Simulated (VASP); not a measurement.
Input of a VASP 6.6.1 run:

Contents of INCAR:

```
  ALGO = Normal
  EDIFF = 1E-7
  EDIFFG = -0.01
  ENCUT = 500
  GGA = PE
  GGA_COMPAT = F
  IBRION = 2
  ISIF = 4
  ISMEAR = 0
  LASPH = T
  LCHARG = F
  LREAL = F
  LWAVE = F
  NELM = 120
  NELMIN = 4
  NSW = 50
  PREC = Accurate
  SIGMA = 0.1
```

File KPOINTS:

```
k-points
0
Gamma
  8 8 8
```

POSCAR

```
ZrTi2B3
1.0
    3.4665372062      0.0000000000      0.0000000000
    0.0000000000      2.2417048281      4.2440101254
    0.0000000000     -2.2417048281      4.2440101254
Zr Ti B
1 2 3
Direct
    0.5000000000      0.9630546262      0.9630546262
    0.0000000000      0.6876172056      0.6876172056
    0.0000000000      0.3552132970      0.3552132970
    0.5000000000      0.0236410818      0.4157278951
    0.5000000000      0.5551125884      0.5551125884
    0.5000000000      0.4157278951      0.0236410818
```

Potentials or basis: VASP PAW PBE potentials, release 64 (Zr_sv, Ti_sv, B).

Run with:

```bash
$ cat potpaw_PBE.64/Zr_sv/POTCAR potpaw_PBE.64/Ti_sv/POTCAR potpaw_PBE.64/B/POTCAR > POTCAR
$ mpirun -np 1 vasp_std > vasp.out
```

(1) Estimate the band gap on the k mesh.

Answers

(1) zero (an odd number of electrons rules out a gap without spin polarisation).

Caveat: an odd number of electrons without spin polarisation forces a metal; a magnetic or distorted state may lie lower.

Time and hardware: the PBE cell relaxation behind this (6 atoms in its input) needed 13 min of wall time on one MPI rank of virtual AMD Turin. The host was shared with other jobs.
